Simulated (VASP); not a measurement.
# SiO2 in VASP: notebook

SiO2 is run at these levels: LDA; tasks: single point.

All numbers are computed with VASP 6.6.1; they aren't measurements. Logs are shortened: lines on timing, memory, paths and dates and some standing lists are left out, and cuts for length are marked.

## Step 1: The cell of the first run

It takes space group I4/mmm (No. 139, tetragonal). Conventional cell: a = 8.674 Å, b = 8.674 Å, c = 5.173 Å, α = 90.00°, β = 90.00°, γ = 90.00°. Within 2.1 Å of Si (site symmetry m2m) lie 4 O at 1.57 to 1.58 Å. Within 2.1 Å of O (site symmetry 2/m) lie 2 Si at 1.57 Å. O (site symmetry m2m) has 2 Si at 1.58 Å within 2.1 Å.

## Step 2: Single point, LDA (16.22 Å³/atom)

File INCAR:

```
SYSTEM = SiO2
  ALGO = Normal
  EDIFF = 1E-7
  ENCUT = 520
  ISIF = 2
  ISMEAR = 0
  LASPH = .TRUE.
  LCHARG = .FALSE.
  LREAL = .FALSE.
  LWAVE = .FALSE.
  NBANDS = 44
  NELM = 100
  PREC = Accurate
  SIGMA = 0.02
```

File KPOINTS:

```
k-points
0
G
  6 6 6
  0 0 0
```

File POSCAR:

```
SiO2
1.0
   -4.3369966203      4.3369966203      2.5864896699
    4.3369966203     -4.3369966203      2.5864896699
    4.3369966203      4.3369966203     -2.5864896699
Si O
4 8
Direct
    0.1779605162      0.1779605162      0.3559210323
    0.8220394838      0.1779605162      0.0000000000
    0.1779605162      0.8220394838      0.0000000000
    0.8220394838      0.8220394838      0.6440789677
    0.5000000000      0.5000000000      0.5000000000
    0.0000000000      0.5000000000      0.0000000000
    0.5000000000      0.0000000000      0.0000000000
    0.0000000000      0.0000000000      0.5000000000
    0.0000000000      0.2147558757      0.2147558757
    0.7852441243      0.0000000000      0.7852441243
    0.2147558757      0.0000000000      0.2147558757
    0.0000000000      0.7852441243      0.7852441243
```

Potentials or basis: VASP PAW LDA potentials, release 64 (Si, O).

Launch:

```sh
> cat potpaw_LDA.64/Si/POTCAR potpaw_LDA.64/O/POTCAR > POTCAR
> mpirun -np 1 vasp_std > vasp.out
```

OUTCAR:

```text
SYSTEM = SiO2
   EDIFF = 1E-7
   ENCUT = 520
   ISIF = 2
   ISMEAR = 0
   LASPH = .TRUE.
   LREAL = .FALSE.
   NELM = 100
   PREC = Accurate

 ion  position               nearest neighbor table
   1  0.178  0.178  0.356-   5 1.57   8 1.57   9 1.58  11 1.58   2 3.09   3 3.09   4 3.13   4 3.13

   2  0.822  0.178  0.000-   6 1.57   7 1.57   9 1.58  10 1.58   1 3.09   4 3.09   3 3.13   3 3.13

   3  0.178  0.822  0.000-   6 1.57   7 1.57  11 1.58  12 1.58   1 3.09   4 3.09   2 3.13   2 3.13

   4  0.822  0.822  0.644-   5 1.57   8 1.57  10 1.58  12 1.58   2 3.09   3 3.09   1 3.13   1 3.13

   5  0.500  0.500  0.500-   1 1.57   4 1.57
   6  0.000  0.500  0.000-   2 1.57   3 1.57
   7  0.500  0.000  0.000-   2 1.57   3 1.57
   8  0.000  0.000  0.500-   1 1.57   4 1.57
   9  0.000  0.215  0.215-   1 1.58   2 1.58
  10  0.785  0.000  0.785-   4 1.58   2 1.58
  11  0.215  0.000  0.215-   1 1.58   3 1.58
  12  0.000  0.785  0.785-   4 1.58   3 1.58

  LATTYP: Found a body centered tetragonal cell.
 ALAT       =     8.6739932406
 C/A-ratio  =     0.5963780691

  Lattice vectors:

 A1 = (  -4.3369966203,   4.3369966203,   2.5864896699)
 A2 = (   4.3369966203,  -4.3369966203,   2.5864896699)
 A3 = (   4.3369966203,   4.3369966203,  -2.5864896699)

Analysis of symmetry for initial positions (statically):
=====================================================================
 Subroutine PRICEL returns:
 Original cell was already a primitive cell.

 Routine SETGRP: Setting up the symmetry group for a
 body centered tetragonal supercell.

 Subroutine GETGRP returns: Found 16 space group operations
 (whereof 16 operations were pure point group operations)
 out of a pool of 16 trial point group operations.

The static configuration has the point symmetry D_4h.

Analysis of symmetry for dynamics (positions and initial velocities):
=====================================================================
 Subroutine PRICEL returns:
 Original cell was already a primitive cell.

 Routine SETGRP: Setting up the symmetry group for a
 body centered tetragonal supercell.

 Subroutine GETGRP returns: Found 16 space group operations
 (whereof 16 operations were pure point group operations)
 out of a pool of 16 trial point group operations.

The dynamic configuration has the point symmetry D_4h.

 Subroutine INISYM returns: Found 16 space group operations
 (whereof 16 operations are pure point group operations),
 and found     1 'primitive' translations

----------------------------------------------------------------------------------------

                                     Primitive cell

  volume of cell :     194.6027

  direct lattice vectors                    reciprocal lattice vectors
    -4.336996620  4.336996620  2.586489670     0.000000000  0.115287155  0.193312197
     4.336996620 -4.336996620  2.586489670     0.115287155  0.000000000  0.193312197
     4.336996620  4.336996620 -2.586489670     0.115287155  0.115287155  0.000000000

  length of vectors
     6.656501197  6.656501197  6.656501197     0.225079394  0.225079394  0.163040658

  position of ions in fractional coordinates (direct lattice)
     0.177960516  0.177960516  0.355921032
     0.822039484  0.177960516  0.000000000
     0.177960516  0.822039484  0.000000000
     0.822039484  0.822039484  0.644078968
     0.500000000  0.500000000  0.500000000
     0.000000000  0.500000000  0.000000000
     0.500000000  0.000000000  0.000000000
     0.000000000  0.000000000  0.500000000
     0.000000000  0.214755876  0.214755876
     0.785244124  0.000000000  0.785244124
     0.214755876  0.000000000  0.214755876
     0.000000000  0.785244124  0.785244124

  ion indices of the primitive-cell ions
   primitive index   ion index
                 1           1
                 2           2
                 3           3
                 4           4
                 5           5
                 6           6
                 7           7
                 8           8
                 9           9
                10          10
                11          11
                12          12

----------------------------------------------------------------------------------------

 KPOINTS: k-points

Automatic generation of k-mesh.
 Grid dimensions read from file:
 generate k-points for:    6    6    6

 Generating k-lattice:

  Cartesian coordinates                     Fractional coordinates (reciprocal lattice)
     0.000000000  0.019214526  0.032218699     0.166666667  0.000000000 -0.000000000
     0.019214526  0.000000000  0.032218699     0.000000000  0.166666667 -0.000000000
     0.019214526  0.019214526  0.000000000     0.000000000  0.000000000  0.166666667

  Length of vectors
     0.037513232  0.037513232  0.027173443

  Shift w.r.t. Gamma in fractional coordinates (k-lattice)
     0.000000000  0.000000000  0.000000000

 Subroutine IBZKPT returns following result:
 ===========================================

 Found     30 irreducible k-points:

 Following reciprocal coordinates:
            Coordinates               Weight
  0.000000  0.000000  0.000000      1.000000
  0.166667  0.000000  0.000000      8.000000
  0.333333  0.000000 -0.000000      8.000000
  0.500000  0.000000 -0.000000      4.000000
  0.166667  0.166667 -0.000000      8.000000
  0.333333  0.166667  0.000000     16.000000
[... 16 lines left out ...]
 -0.333333 -0.333333  0.166667      8.000000
 -0.166667 -0.333333  0.166667      8.000000
 [... further k-points ...]
   k-points           NKPTS =     30   k-points in BZ     NKDIM =     30   number of bands    NBANDS=     44
   number of dos      NEDOS =    301   number of ions     NIONS =     12
   total plane-waves  NPLWV = 125000
   dimension x,y,z NGX =    50 NGY =   50 NGZ =   50
   dimension x,y,z NGXF=   100 NGYF=  100 NGZF=  100
   ions per type =               4   8
   NGX,Y,Z   is equivalent  to a cutoff of  12.49, 12.49, 12.49 a.u.
   NGXF,Y,Z  is equivalent  to a cutoff of  24.97, 24.97, 24.97 a.u.
 SYSTEM =  SiO2
   PREC   = accura    normal or accurate (medium, high low for compatibility)
   ISTART =      0    job   : 0-new  1-cont  2-samecut
   ICHARG =      2    charge: 1-file 2-atom 10-const
   ISPIN  =      1    spin polarized calculation?
   LNONCOLLINEAR =      F non collinear calculations
   LSORBIT =      F    spin-orbit coupling
   LASPH  =      T    aspherical Exc in radial PAW
   ENCUT  =  520.0 eV  38.22 Ry    6.18 a.u.  12.38 12.38 12.38*2*pi/ulx,y,z
   NELM   =    100;   NELMIN=  2; NELMDL= -5     # of ELM steps
   EDIFF  = 0.1E-06   stopping-criterion for ELM
   LREAL  =      F    real-space projection
   EDIFFG = 0.1E-05   stopping-criterion for IOM
   NSW    =      0    number of steps for IOM
   IBRION =     -1    ionic relax: 0-MD 1-quasi-New 2-CG
   NFREE  =      0    steps in history (QN), initial steepest desc. (CG)
   ISIF   =      2    stress and relaxation
   ISYM   =      2    0-nonsym 1-usesym 2-fastsym
   POTIM  = 0.5000    time-step for ionic-motion
   TEBEG  =    0.0;   TEEND  =   0.0 temperature during run
   PSTRESS=    0.0 pullay stress
   NELECT =      64.0000    total number of electrons
   NUPDOWN=      -1.0000    fix difference up-down
   EMIN   =  10.00;   EMAX   =-10.00  energy-range for DOS
   EFERMI =   0.00;   METHOD = LEGACY
   ISMEAR =     0;   SIGMA  =   0.02  broadening in eV -4-tet -1-fermi 0-gaus
   EFERMI_NEDOS =   21; number of points for ismear=-14 and -15
   IALGO  =     38    algorithm
   IMIX   =      4    mixing-type and parameters
     AMIX     =   0.40;   BMIX     =  1.00
     AMIX_MAG =   1.60;   BMIX_MAG =  1.00
  volume/ion in A,a.u.               =      16.22       109.44
  Fermi-wavevector in a.u.,A,eV,Ry     =   1.130018  2.135424 17.373819  1.276940
  Thomas-Fermi vector in A             =   2.266713
   LORBIT       =      0    0 simple, 1 ext, 2 COOP (PROOUT), +10 PAW based schemes
   GGA     = CA    functional components
   LHFCALC =     F    Hartree Fock is set to
   AEXX    =    0.0000 exact exchange contribution
   IVDW    =     0    specifies the selected vdW correction
   LEPSILON=     F    determine dielectric tensor
   LRPA    =     F    only Hartree local field effects (RPA)
 non-spin polarized calculation
 Gauss-broadening in eV      SIGMA  =   0.02
  energy-cutoff  :      520.00
  volume of cell :      194.60
 maximum number of plane-waves:      5264
 NGX is ok and might be reduce to    50
   NGX = 25   NGY = 25   NGZ = 25

 number of electron      64.0000003 magnetization

 Free energy of the ion-electron system (eV)
  ---------------------------------------------------
  ext. energy  EPLUGINS =         0.00000000
  ---------------------------------------------------
  free energy    TOTEN  =      -103.23167227 eV

  energy without entropy =     -103.23167227  energy(sigma->0) =     -103.23167227

 E-fermi :  -0.7190     XC(G=0):  -8.0852

 val. band max:       -0.8041161827   @ k =   0.0000   0.0000   0.0000
 cond. band min:       4.5272347692   @ k =   0.0000   0.0000   0.0000
 fundamental gap:      5.3313509518
 Fermi energy:        -0.7189815812

 k-point     1 :       0.0000    0.0000    0.0000
  band No.  band energies     occupation
      1     -20.4521      2.00000
      2     -19.4572      2.00000
      3     -18.9088      2.00000
      4     -18.9088      2.00000
      5     -18.2140      2.00000
      6     -18.1890      2.00000
[... 36 lines left out ...]
     43      10.0274      0.00000
     44      10.3111      0.00000

 k-point     2 :       0.1667    0.0000    0.0000
  band No.  band energies     occupation
      1     -20.3782      2.00000
      2     -19.4682      2.00000
      3     -19.0217      2.00000
      4     -18.9012      2.00000
      5     -18.2182      2.00000
      6     -18.1857      2.00000
[... 36 lines left out ...]
     43       9.8358      0.00000
     44      10.4969      0.00000

 k-point     3 :       0.3333    0.0000   -0.0000
  band No.  band energies     occupation
      1     -20.1809      2.00000
      2     -19.4851      2.00000
      3     -19.2961      2.00000
      4     -18.8967      2.00000
      5     -18.2264      2.00000
      6     -18.1759      2.00000
[... 36 lines left out ...]
     43      10.1011      0.00000
     44      10.4483      0.00000

 k-point     4 :       0.5000    0.0000   -0.0000
  band No.  band energies     occupation
      1     -20.0162      2.00000
      2     -19.4987      2.00000
      3     -19.4915      2.00000
      4     -18.8992      2.00000
      5     -18.2305      2.00000
      6     -18.1628      2.00000
[... 882 lines left out ...]
     43      10.0036      0.00000
     44      10.6336      0.00000

 k-point    23 :      -0.3333   -0.3333    0.1667
  band No.  band energies     occupation
      1     -19.9275      2.00000
      2     -19.7495      2.00000
      3     -19.5564      2.00000
      4     -18.6060      2.00000
      5     -18.2375      2.00000
      6     -18.1864      2.00000
[... 36 lines left out ...]
     43      10.0329      0.00000
     44      10.4695      0.00000

 k-point    24 :      -0.1667   -0.3333    0.1667
  band No.  band energies     occupation
      1     -20.0178      2.00000
      2     -19.4956      2.00000
      3     -19.4938      2.00000
      4     -18.8934      2.00000
      5     -18.2306      2.00000
      6     -18.1685      2.00000
[... 36 lines left out ...]
     43      10.4175      0.00000
     44      10.5664      0.00000

 [... further k-points ...]

------------------------ aborting loop because EDIFF is reached ----------------------------------------

  FORCE on cell =-STRESS in cart. coord.  units (eV):
  Direction    XX          YY          ZZ          XY          YZ          ZX
  --------------------------------------------------------------------------------------
  -------------------------------------------------------------------------------------
  Total       11.7137354     11.7137354     11.8030601      0.0000000      0.0000000     -0.0000000
  in kB       96.4399738     96.4399738     97.1753903      0.0000000      0.0000000     -0.0000000
  external PRESSURE =      96.6851126 kB  Pullay stress =       0.0000000 kB

 VOLUME and BASIS-vectors are now :
 -----------------------------------------------------------------------------
  energy-cutoff  :      520.00
  volume of cell :      194.60
      direct lattice vectors                 reciprocal lattice vectors
    -4.336996620  4.336996620  2.586489670     0.000000000  0.115287155  0.193312197
     4.336996620 -4.336996620  2.586489670     0.115287155  0.000000000  0.193312197
     4.336996620  4.336996620 -2.586489670     0.115287155  0.115287155  0.000000000

 POSITION                                       TOTAL-FORCE (eV/Angst)
 -----------------------------------------------------------------------------------
      1.54363      1.54363      0.00000         0.028817      0.028817      0.000000
     -2.79337      2.79337      2.58649         0.028817     -0.028817     -0.000000
      2.79337     -2.79337      2.58649        -0.028817      0.028817      0.000000
      2.79337      2.79337      2.58649        -0.028817     -0.028817     -0.000000
      2.16850      2.16850      1.29324         0.000000     -0.000000      0.000000
      2.16850     -2.16850      1.29324         0.000000     -0.000000      0.000000
     -2.16850      2.16850      1.29324         0.000000     -0.000000      0.000000
      2.16850      2.16850     -1.29324         0.000000     -0.000000      0.000000
      1.86279      0.00000      0.00000         0.002460     -0.000000      0.000000
      0.00000      6.81120      0.00000         0.000000     -0.002460      0.000000
      0.00000      1.86279      0.00000         0.000000      0.002460      0.000000
      6.81120      0.00000      0.00000        -0.002460     -0.000000      0.000000
 -----------------------------------------------------------------------------------
    total drift:                               -0.000000     -0.000000      0.000000

  FREE ENERGIE OF THE ION-ELECTRON SYSTEM (eV)
  ---------------------------------------------------
  free  energy   TOTEN  =      -103.2316722682 eV

  energy  without entropy=     -103.2316722682  energy(sigma->0) =     -103.23167227
```

Run time: 3.5 min. Hardware: 1 thread of Intel Xeon Platinum 8488C (Sapphire Rapids), shared host; peak memory 0.37 GiB.

Results:

```yaml
Free_energy: -103.2317 eV
Pressure: 9.7 GPa
Largest_force: 0.041 eV/Å
Band_gap_on_the_k_mesh: 5.33 eV
```

Forces in eV/Å, atoms in the order of the input:
```
Si   0.029  0.029  0.000
Si   0.029 -0.029  0.000
Si  -0.029  0.029  0.000
Si  -0.029 -0.029  0.000
O    0.000  0.000  0.000
O    0.000  0.000  0.000
O    0.000  0.000  0.000
O    0.000  0.000  0.000
O    0.002  0.000  0.000
O    0.000 -0.002  0.000
O    0.000  0.002  0.000
O   -0.002  0.000  0.000
```

Caveat: the cell stands under pressure.

## Step 3: Single point, LDA (shear of c along a, cell held: +1.0 %, then relaxed in part)

File INCAR:

```
  PREC = Accurate
  ENCUT = 520
  EDIFF = 1E-6
  ISMEAR = 0
  SIGMA = 0.02
  LREAL = False
  LASPH = True
  NELM = 100
  ALGO = Normal
  ISIF = 2
  LWAVE = False
  LCHARG = False
  GGA = CA
  NBANDS = 44
```

File KPOINTS:

```
Automatic mesh
0
Gamma
  6 6 6
```

File POSCAR:

```
SiO2
1.0
   -4.4553296906      4.4553296906      2.6073622167
    4.4553296906     -4.4553296906      2.6073622167
    4.4141620169      4.4964973644     -2.5832699397
Si O
4 8
Direct
    0.1757922243      0.1791095833      0.3538576073
    0.8247156342      0.1785697874      0.0033172343
    0.1752843658      0.8214302126     -0.0033172343
    0.8242077757      0.8208904167      0.6461423927
    0.5000000000      0.5000000000      0.5000000000
    0.0000000000      0.5000000000      0.0000000000
    0.5000000000      0.0000000000      0.0000000000
    0.0000000000      0.0000000000      0.5000000000
    0.0003991546      0.2162015714      0.2157998746
    0.7977098940     -0.0004616376      0.7981730142
    0.2022901060      0.0004616376      0.2018269858
   -0.0003991546      0.7837984286      0.7842001254
```

Potentials or basis: VASP PAW LDA potentials, release 64 (Si, O).

Launch:

```sh
> cat potpaw_LDA.64/Si/POTCAR potpaw_LDA.64/O/POTCAR > POTCAR
> mpirun -np 1 vasp_std > vasp.out
```

Run time: 11 min. Hardware: 1 thread of AMD EPYC 9R45 (Zen 5), shared host; peak memory 0.75 GiB.

The run converged. Its results:

```
Free energy            : -103.6217 eV
Pressure               : 0.3 GPa
Largest force          : 0.029 eV/Å
Band gap on the k mesh : 5.33 eV (least direct gap 5.34 eV)
```

Forces in eV/Å, atoms in the order of the input:
```
Si   0.020  0.022  0.001
Si   0.020 -0.022  0.000
Si  -0.020  0.022  0.000
Si  -0.020 -0.022 -0.001
O    0.000  0.000  0.000
O    0.000  0.000  0.000
O    0.000  0.000  0.000
O    0.000  0.000  0.000
O    0.011  0.000  0.000
O    0.000 -0.003  0.000
O    0.000  0.003  0.000
O   -0.011  0.000  0.000
```

Stress tensor (GPa, compression positive):
```
 0.33  0.00 -0.13
 0.00  0.36 -0.13
-0.13 -0.13  0.34
```

Levels at points of the mesh, in eV from the valence-band top:
```tsv
k point	band 29	band 30	band 31	band 32	band 33	band 34	band 35	band 36
(0.00, 0.00, 0.00)	-0.87	-0.70	-0.03	-0.01	5.33	8.22	8.44	8.87
(0.50, 0.00, 0.00)	-1.14	-0.80	-0.59	-0.26	7.58	7.59	8.53	8.86
(0.00, 0.50, 0.00)	-1.13	-0.82	-0.62	-0.27	7.58	7.60	8.55	8.83
(0.50, 0.50, 0.00)	-0.47	-0.40	-0.40	-0.26	6.45	6.87	8.54	8.74
(0.00, 0.00, 0.50)	-0.47	-0.40	-0.40	-0.26	6.45	6.87	8.54	8.74
(0.50, 0.00, 0.50)	-1.14	-0.80	-0.63	-0.27	7.59	7.59	8.54	8.87
(0.00, 0.50, 0.50)	-1.15	-0.78	-0.60	-0.26	7.59	7.59	8.52	8.90
(0.50, 0.50, 0.50)	-1.05	-0.19	-0.01	0.00	7.44	7.58	7.59	7.96
```

Caveat: the cell differs from its parent crystal (shear of c along a, cell held: +1.0 %, then relaxed in part).
